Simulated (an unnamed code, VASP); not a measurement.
## Hg: VASP beside the unnamed code

INCAR

```
SYSTEM = Hg
PREC = Accurate
ENCUT = 520
EDIFF = 1E-6
ISMEAR = -1
SIGMA = 0.1
LREAL = .False.
LASPH = .True.
NELM = 80
ALGO = Normal
ISIF = 2
LWAVE = .False.
LCHARG = .False.
GGA = CA
NBANDS = 25
```

File KPOINTS:

```
regular mesh
0
Gamma
  9 9 14
  0 0 0
```

Contents of POSCAR:

```
Hg
1.0
    5.2353881863      0.0000000000      0.0000000000
   -2.6176940931      4.5339791680      0.0000000000
    0.0000000000      0.0000000000      2.9833174931
Hg
3
Direct
    0.0000000000      0.0000000000      0.0000000000
    0.3333333333      0.6666666667      0.5000000000
    0.6666666667      0.3333333333      0.5000000000
```

Input for the unnamed code:

```yaml
crystal:
  lattice:
    - [5.2353881863, 0.0, 0.0]
    - [-2.6176940931, 4.533979168, 0.0]
    - [0.0, 0.0, 2.9833174931]
  atoms:
    - { symbol: Hg, position: [0.0, 0.0, 0.0] }
    - { symbol: Hg, position: [0.3333333333, 0.6666666667, 0.5] }
    - { symbol: Hg, position: [0.6666666667, 0.3333333333, 0.5] }
hamiltonian:
  xc: lda
  pseudopotentials:
    kind: paw
    paw:
      Hg: "pseudopotentials/Hg.paw"
basis:
  ecutwfc: 420
  fft_grid_basis: typed
kpoints:
  mp_grid: { grid: [9, 9, 14], shift: [0, 0, 0] }
magnetization:
  spin_polarized: false
scf:
  occupations: { method: fermi_dirac, width: 0.1 }
output:
  stress: true
  write_density: true
  write_potential: true
  elf: true
  volumetric_format: npy
```

Alike in both runs: task single point; functional LDA; k mesh 9 × 9 × 14; occupations fermi-dirac, width 0.1 eV; no spin polarisation.

|  | VASP | unnamed code |
| --- | --- | --- |
| version | VASP 6.6.1 | unnamed code |
| potentials or method | VASP PAW LDA potentials, release 64 (Hg) | plane waves (420 eV) with PAW, scalar-relativistic |
| plane-wave cutoff (eV) | 520 | 420 |
| valence electrons in the cell | 36 | 60 |

|  | VASP | unnamed code | unnamed code less VASP |
| --- | --- | --- | --- |
| pressure (GPa) | -1.2 | -1.6 | -0.45 |
| traceless stress, the component that is largest in VASP (GPa) | 0.29 | 0.19 | -0.102 |

The unnamed code warns that its potentials were made for another functional, while VASP's fit it. LDA's correlation is that of Perdew and Zunger in VASP and of Perdew and Wang (1992) in the unnamed code. VASP's potentials hold 36 valence electrons a cell and the unnamed code's 60, so a difference there can come from the potentials and not from the codes.

Spin-orbit coupling is off throughout.
